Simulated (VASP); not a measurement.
# EuZn3 (Pm-3m) in VASP: a series of runs, part 2 of 2

VASP 6.6.1. The steps go on from the part before.

## 3. Single point, PBE+U, collinear spin, ferromagnetic start (21.48 Å³/atom)

This run uses another cell than the first one, of 21.48 Å³/atom.

INCAR reads:

```
ALGO = Normal
EDIFF = 1E-6
ENCUT = 520
GGA = PE
ISIF = 2
ISMEAR = 0
ISPIN = 2
LASPH = True
LCHARG = False
LDAU = True
LDAUJ = 0 0
LDAUL = 3 -1
LDAUPRINT = 1
LDAUTYPE = 2
LDAUU = 6 0
LMAXMIX = 6
LORBIT = 11
LREAL = False
LWAVE = False
MAGMOM = 7.63 0.07 0.07 0.07
NBANDS = 38
NELM = 150
PREC = Accurate
SIGMA = 0.05
```

KPOINTS reads:

```
k-points
0
Gamma
  6 6 6
```

POSCAR reads:

```
EuZn3
1.0
    4.4128504548      0.0000000000      0.0000000000
    0.0000000000      4.4128504548      0.0000000000
    0.0000000000      0.0000000000      4.4128504548
Eu Zn
1 3
Direct
    0.0000000000      0.0000000000      0.0000000000
    0.0000000000      0.5000000000      0.5000000000
    0.5000000000      0.5000000000      0.0000000000
    0.5000000000      0.0000000000      0.5000000000
```

Potentials or basis: VASP PAW PBE potentials, release 64 (Eu, Zn).

Started as:

```bash
$ cat potpaw_PBE.64/Eu/POTCAR potpaw_PBE.64/Zn/POTCAR > POTCAR
$ mpirun -np 1 vasp_std > vasp.out
```

OUTCAR:

```text
EDIFF = 1E-6
   ENCUT = 520
   GGA = PE
   ISIF = 2
   ISMEAR = 0
   ISPIN = 2
   LASPH = True
   LORBIT = 11
   LREAL = False
   NELM = 150
   PREC = Accurate

 ion  position               nearest neighbor table
   1  0.000  0.000  0.000-   2 3.12   3 3.12   4 3.12   2 3.12   4 3.12   2 3.12   3 3.12   2 3.12
                             3 3.12   4 3.12   4 3.12   3 3.12
   2  0.000  0.500  0.500-   1 3.12   1 3.12   1 3.12   1 3.12
   3  0.500  0.500  0.000-   1 3.12   1 3.12   1 3.12   1 3.12
   4  0.500  0.000  0.500-   1 3.12   1 3.12   1 3.12   1 3.12

  LATTYP: Found a simple cubic cell.
 ALAT       =     4.4128504548

  Lattice vectors:

 A1 = (   4.4128504548,   0.0000000000,   0.0000000000)
 A2 = (   0.0000000000,   4.4128504548,   0.0000000000)
 A3 = (   0.0000000000,   0.0000000000,   4.4128504548)

Analysis of symmetry for initial positions (statically):
=====================================================================
 Subroutine PRICEL returns:
 Original cell was already a primitive cell.

 Routine SETGRP: Setting up the symmetry group for a
 simple cubic supercell.

 Subroutine GETGRP returns: Found 48 space group operations
 (whereof 48 operations were pure point group operations)
 out of a pool of 48 trial point group operations.

The static configuration has the point symmetry O_h .

Analysis of symmetry for dynamics (positions and initial velocities):
=====================================================================
 Subroutine PRICEL returns:
 Original cell was already a primitive cell.

 Routine SETGRP: Setting up the symmetry group for a
 simple cubic supercell.

 Subroutine GETGRP returns: Found 48 space group operations
 (whereof 48 operations were pure point group operations)
 out of a pool of 48 trial point group operations.

The dynamic configuration has the point symmetry O_h .

Analysis of structural, dynamic, and magnetic symmetry:
=====================================================================
 Subroutine PRICEL returns:
 Original cell was already a primitive cell.

 Routine SETGRP: Setting up the symmetry group for a
 simple cubic supercell.

 Subroutine GETGRP returns: Found 48 space group operations
 (whereof 48 operations were pure point group operations)
 out of a pool of 48 trial point group operations.

The overall configuration has the point symmetry O_h .
[... 171 lines left out ...]
  o =  0.0011  v =  0.0000  0.0000  0.0000  0.0000  0.0000  0.0000  0.0000 -0.6124  0.0000  0.7906 -0.0000  0.0018  0.0038  0.0014      0.0000  0.0000  0.0000  0.0000  0.0000  0.0000  0.0000  0.0000  0.0000  0.0000  0.0000  0.0000  0.0000  0.0000
  o =  0.0011  v =  0.0000  0.0000  0.0000  0.0000  0.0000  0.0000  0.0000 -0.0013 -0.0000  0.0017 -0.0000 -0.7904  0.0214 -0.6122      0.0000  0.0000  0.0000  0.0000  0.0000  0.0000  0.0000  0.0000  0.0000  0.0000  0.0000  0.0000  0.0000  0.0000
  o =  0.0011  v =  0.0000  0.0000  0.0000  0.0000  0.0000  0.0000  0.0000  0.0024  0.0000 -0.0031 -0.0000  0.0169  0.9998  0.0131      0.0000  0.0000  0.0000  0.0000  0.0000  0.0000  0.0000  0.0000  0.0000  0.0000  0.0000  0.0000  0.0000  0.0000
  o =  0.9641  v =  0.0007 -0.0000 -0.0009 -0.0000 -0.7905  0.0110 -0.6123  0.0000  0.0000  0.0000  0.0000  0.0000  0.0000  0.0000      0.0000  0.0000  0.0000  0.0000  0.0000  0.0000  0.0000  0.0000  0.0000  0.0000  0.0000  0.0000  0.0000  0.0000
  o =  0.9641  v =  0.6124 -0.0000 -0.7906 -0.0000  0.0009 -0.0000  0.0007  0.0000  0.0000  0.0000  0.0000  0.0000  0.0000  0.0000      0.0000  0.0000  0.0000  0.0000  0.0000  0.0000  0.0000  0.0000  0.0000  0.0000  0.0000  0.0000  0.0000  0.0000
  o =  0.9641  v = -0.0000  0.0000  0.0000 -0.0000 -0.0087 -0.9999 -0.0067  0.0000  0.0000  0.0000  0.0000  0.0000  0.0000  0.0000      0.0000  0.0000  0.0000  0.0000  0.0000  0.0000  0.0000  0.0000  0.0000  0.0000  0.0000  0.0000  0.0000  0.0000
  o =  0.9675  v =  0.0098  0.0000  0.0076 -0.1261  0.6074 -0.0000 -0.7842  0.0000  0.0000  0.0000  0.0000  0.0000  0.0000  0.0000      0.0000  0.0000  0.0000  0.0000  0.0000  0.0000  0.0000  0.0000  0.0000  0.0000  0.0000  0.0000  0.0000  0.0000
  o =  0.9675  v = -0.7905 -0.0000 -0.6123 -0.0068  0.0072 -0.0000 -0.0092  0.0000  0.0000  0.0000  0.0000  0.0000  0.0000  0.0000      0.0000  0.0000  0.0000  0.0000  0.0000  0.0000  0.0000  0.0000  0.0000  0.0000  0.0000  0.0000  0.0000  0.0000
  o =  0.9675  v = -0.0042 -0.0000 -0.0032  0.9920  0.0773 -0.0000 -0.0998  0.0000  0.0000  0.0000  0.0000  0.0000  0.0000  0.0000      0.0000  0.0000  0.0000  0.0000  0.0000  0.0000  0.0000  0.0000  0.0000  0.0000  0.0000  0.0000  0.0000  0.0000
  o =  0.9706  v = -0.0000  1.0000 -0.0000  0.0000 -0.0000  0.0000 -0.0000  0.0000  0.0000  0.0000  0.0000  0.0000  0.0000  0.0000      0.0000  0.0000  0.0000  0.0000  0.0000  0.0000  0.0000  0.0000  0.0000  0.0000  0.0000  0.0000  0.0000  0.0000

 number of electron      52.9999977 magnetization       7.5642411

 Free energy of the ion-electron system (eV)
  ---------------------------------------------------
  ext. energy  EPLUGINS =         0.00000000
  ---------------------------------------------------
  free energy    TOTEN  =       -14.28518203 eV

  energy without entropy =      -14.28346130  energy(sigma->0) =      -14.28432166

 E-fermi :   2.2253     XC(G=0): -10.3966

 val. band max:        2.1623178498   @ k =   0.5000   0.0000   0.0000
 cond. band min:       2.2319742352   @ k =   0.5000   0.3333   0.1667
 fundamental gap:      0.0696563854
 Fermi energy:         2.2253462877

 spin component 1

 k-point     1 :       0.0000    0.0000    0.0000
  band No.  band energies     occupation
      1     -37.8862      1.00000
      2     -16.8585      1.00000
      3     -16.8585      1.00000
      4     -16.8585      1.00000
      5      -5.5143      1.00000
      6      -5.1337      1.00000
[... 809 lines left out ...]
     37       9.1068      0.00000
     38       9.1068      0.00000
 Fermi energy:         2.2253462877

 spin component 2

 k-point     1 :       0.0000    0.0000    0.0000
  band No.  band energies     occupation
      1     -34.7230      1.00000
      2     -14.5678      1.00000
      3     -14.5678      1.00000
      4     -14.5678      1.00000
      5      -5.3169      1.00000
      6      -5.1057      1.00000
[... 809 lines left out ...]
     37      11.1073      0.00000
     38      11.1073      0.00000

------------------------ aborting loop because EDIFF is reached ----------------------------------------

  FORCE on cell =-STRESS in cart. coord.  units (eV):
  Direction    XX          YY          ZZ          XY          YZ          ZX
  --------------------------------------------------------------------------------------
  -------------------------------------------------------------------------------------
  Total        1.0328137      1.0328137      1.0328137      0.0000000     -0.0000000      0.0000000
  in kB       19.2563933     19.2563933     19.2563933      0.0000000     -0.0000000      0.0000000
  external PRESSURE =      19.2563933 kB  Pullay stress =       0.0000000 kB

 VOLUME and BASIS-vectors are now :
 -----------------------------------------------------------------------------
  energy-cutoff  :      520.00
  volume of cell :       85.93
      direct lattice vectors                 reciprocal lattice vectors
     4.412850455  0.000000000  0.000000000     0.226610897  0.000000000  0.000000000
     0.000000000  4.412850455  0.000000000     0.000000000  0.226610897  0.000000000
     0.000000000  0.000000000  4.412850455     0.000000000  0.000000000  0.226610897

 POSITION                                       TOTAL-FORCE (eV/Angst)
 -----------------------------------------------------------------------------------
      0.00000      0.00000      0.00000         0.000000      0.000000      0.000000
      0.00000      2.20643      2.20643         0.000000      0.000000      0.000000
      2.20643      2.20643      0.00000         0.000000      0.000000      0.000000
      2.20643      0.00000      2.20643         0.000000      0.000000      0.000000
 -----------------------------------------------------------------------------------
    total drift:                                0.000000      0.000000      0.000000

  FREE ENERGIE OF THE ION-ELECTRON SYSTEM (eV)
  ---------------------------------------------------
  free  energy   TOTEN  =       -14.2851820332 eV

  energy  without entropy=      -14.2834612961  energy(sigma->0) =      -14.28432166

 total charge

# of ion       s       p       d       f       tot
--------------------------------------------------
    1        2.052   5.768   0.360   6.763  14.943
    2        0.701   0.273   9.713   0.000  10.688
    3        0.701   0.273   9.713   0.000  10.688
    4        0.701   0.273   9.713   0.000  10.688
--------------------------------------------------
tot          4.156   6.587  29.499   6.763  47.006

 magnetization (x)

# of ion       s       p       d       f       tot
--------------------------------------------------
    1       -0.011  -0.089   0.118   6.752   6.771
    2       -0.016   0.044   0.002   0.000   0.030
    3       -0.016   0.044   0.002   0.000   0.030
    4       -0.016   0.044   0.002   0.000   0.030
--------------------------------------------------
tot         -0.058   0.042   0.125   6.752   6.861
```

Run time: 98 s. Hardware: 1 thread of Intel Xeon 6975P-C (Granite Rapids), shared host; peak memory 0.3 GiB.

What came out:

| Property | Result |
| --- | --- |
| Free energy | -14.2852 eV |
| Pressure | 1.9 GPa |
| Net moment | 7.56 μB per cell |
| Site moments | Eu +6.77; Zn +0.03 μB |
| Valence electrons inside the program's atomic spheres | Eu 14.94; Zn 10.69 |

Levels at points of the mesh, in eV from the Fermi level:
Spin up:
| k point | band 26 | band 27 | band 28 | band 29 | band 30 | band 31 | band 32 | band 33 | band 34 | band 35 |
| --- | --- | --- | --- | --- | --- | --- | --- | --- | --- | --- |
| (0.00, 0.00, 0.00) | -1.32 | -1.32 | -1.32 | -1.28 | 0.57 | 0.57 | 0.57 | 3.68 | 3.68 | 3.68 |
| (0.50, 0.00, 0.00) | -1.28 | -1.23 | -1.23 | -0.08 | -0.06 | -0.06 | 1.00 | 3.57 | 3.57 | 3.63 |
| (0.50, 0.50, 0.00) | -1.30 | -1.23 | -1.23 | -1.23 | -1.21 | 0.94 | 0.94 | 3.26 | 3.90 | 4.26 |
| (0.50, 0.50, 0.50) | -1.33 | -1.25 | -1.25 | -1.25 | -0.96 | -0.41 | -0.41 | -0.41 | 4.21 | 4.88 |
Spin down:
```
           k point  band 19  band 20  band 21  band 22  band 23  band 24  band 25  band 26  band 27  band 28
(0.00, 0.00, 0.00)    -6.72    -6.72    -0.96    -0.96     0.67     0.67     0.67     4.62     4.62     4.62
(0.50, 0.00, 0.00)    -6.72    -5.33    -5.02     0.35     0.35     0.62     0.74     3.72     3.72     4.42
(0.50, 0.50, 0.00)    -6.90    -4.70    -3.05    -3.05    -1.92     1.52     1.52     3.45     3.81     4.79
(0.50, 0.50, 0.50)    -6.77    -2.93    -2.93    -2.93    -1.87     0.09     0.09     0.09     5.06     6.10
```

Eigenvalues of the final occupation matrices:
```tsv
site	spin	trace	eigenvalues
site 1 f	1	6.77	0.96 0.96 0.96 0.97 0.97 0.97 0.97
site 1 f	2	0.01	0.00 0.00 0.00 0.00 0.00 0.00 0.00
```

Caveat: spin-orbit coupling is left out, which moves the levels of the heavy elements. The state reached can hang on the start; a lower one may exist.
